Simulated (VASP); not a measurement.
A run of VASP 6.6.1 is set up as follows.

File INCAR:

```
ALGO = Normal
DIPOL = 0.5 0.5 0.650
EDIFF = 1E-6
ENCUT = 400
GGA = PE
GGA_COMPAT = False
IDIPOL = 3
ISIF = 2
ISMEAR = 1
IVDW = 12
LASPH = True
LCHARG = False
LDIPOL = True
LREAL = False
LWAVE = False
NBANDS = 36
NELM = 120
NELMDL = -8
PREC = Accurate
SIGMA = 0.1
```

The input KPOINTS:

```
k-points
0
Gamma
  12 12 1
```

POSCAR

```
W
1.0
    2.8449891444      0.0000000043      0.0000000000
   -0.9483296774      2.6822815018      0.0000000000
    0.0000000000      0.0000000000     28.2036689244
W
4
Direct
    0.9998938857      0.0001061143      0.5355655943
    0.5003159623      0.4996840377      0.6116100549
    1.0006645505     -0.0006645505      0.6886475641
    0.5005350007      0.4994649993      0.7625510908
```

Potentials or basis: VASP PAW PBE potentials, release 64 (W_sv).

Command:

```sh
$ cat potpaw_PBE.64/W_sv/POTCAR > POTCAR
$ mpirun -np 1 vasp_std > vasp.out
```

Question: Predict the largest force.

Answer: 0.641 eV/Å.

Question: What does it give for the dispersion energy per atom?

Answer: -0.470 eV.

Question: What does it give for the band gap on the k mesh?

Answer: Zero (bands 28 and 29 overlap by 1.71 eV).

Forces in eV/Å, atoms in the order of the input:
```
W    0.005 -0.003  0.465
W   -0.001  0.001 -0.641
W   -0.006  0.004  0.120
W    0.002 -0.002  0.056
```

Caveat: spin-orbit coupling is left out, which moves the levels of the heavy elements.

Timing: the PBE+D3(BJ) single point behind this (4 atoms in its input) needed 6.2 min of wall time on one MPI rank of Intel Xeon 8481C. The host was shared with other jobs, which can slow a run.
